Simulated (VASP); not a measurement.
Input of a VASP 6.6.1 run:

Contents of INCAR:

```
PREC = Accurate
ENCUT = 600
EDIFF = 1E-6
ISMEAR = 0
SIGMA = 0.2
LREAL = False
LASPH = True
NELM = 200
ALGO = Normal
ISIF = 2
LWAVE = False
LCHARG = True
GGA = PE
LELF = True
LVHAR = True
NBANDS = 20
GGA_COMPAT = False
LMAXMIX = 6
```

KPOINTS

```
Automatic mesh
0
Gamma
  4 4 4
```

The input POSCAR:

```
PrBe3Si
1.0
    4.8851859449      0.0000000000      0.0000000000
    0.0000000000      4.8851859449      0.0000000000
    0.0000000000      0.0000000000      4.8851859449
Pr Be Si
1 3 1
Direct
    0.5000000000      0.5000000000      0.5000000000
    0.0000000000      0.5000000000      0.5000000000
    0.5000000000      0.0000000000      0.5000000000
    0.5000000000      0.5000000000      0.0000000000
    0.0000000000      0.0000000000      0.0000000000
```

Potentials or basis: VASP PAW PBE potentials, release 64 (Pr, Be, Si).

Command:

```bash
$ cat potpaw_PBE.64/Pr/POTCAR potpaw_PBE.64/Be/POTCAR potpaw_PBE.64/Si/POTCAR > POTCAR
$ mpirun -np 1 vasp_std > vasp.out
```

Task: Estimate the pressure.

Result: -0.6 GPa.

Caveat: spin-orbit coupling is left out, which moves the levels of the heavy elements; without U or exact exchange the f levels are misplaced, which can close gaps and shift moments and volumes. Spin polarisation is off, so any magnetic state and its effect on volume and gap are missing.

Cost: the PBE single point behind this (5 atoms in its input) needed 87 s on one MPI rank of Intel Xeon 8259CL. The host was shared with other jobs, which can slow a run.
